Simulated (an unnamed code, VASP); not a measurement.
**Two plane-wave programs on Cr**

```
CELL_PARAMETERS angstrom
1.40594 2.00504 0.00000
-1.40594 2.00504 0.00000
0.00000 0.00000 3.95749
ATOMIC_POSITIONS crystal
Cr 0.25042 0.24938 0.25027
Cr 0.75042 0.74938 0.75027
```

Alike in both runs: functional PBEsol; k mesh 8 × 8 × 5; no spin polarisation.

The unnamed code relaxed the structure, and its values are those at the end. VASP's run is a single point on that final structure, the one shown.

```csv
,VASP,unnamed code
version,VASP 6.6.1,unnamed code
potentials or method,"VASP PAW PBE potentials, release 64 (Cr_pv)",PAW plane waves
plane-wave cutoff (eV),520,420
occupations,"methfessel-paxton of order 1, width 0.0409 eV","cold, width 0.0409 eV"
valence electrons in the cell,24,28
```

The unnamed code gave:

```
gap on the k mesh at the Fermi level (eV) : none
pressure (GPa)                            : 0.0
```

Q: What did VASP give for the same quantities?

A: gap on the k mesh at the Fermi level (eV): none; pressure (GPa): -0.5.

VASP's potentials were made for PBE, not for PBEsol. A gap of «none» marks a metal or a gap that the smearing closes. VASP's potentials hold 24 valence electrons a cell and the unnamed code's 28, so a difference there can come from the potentials and not from the codes. The unnamed code's warnings: relaxation start displaced.

How long it took:

|  | unnamed code | VASP |
| --- | --- | --- |
| wall time | 109 s | not given |
| run on | 1 thread | 1 core |
| processor | Arm Neoverse V2 | Intel Xeon Platinum 8259CL (Skylake/Cascade Lake) |
| launch command | `dft run input.yaml --threads 1 --pin off --max-ram 2560MiB --backend cpu --events-out ev --progress --plain --runs-dir out` | `mpirun -np 1 vasp_std > vasp.out` |

Each run was timed once on a host shared with other jobs, which can slow it. The unnamed code's time covers its whole relaxation, of 17 steps. The unnamed code was a development build. These times show the scale of the cost.
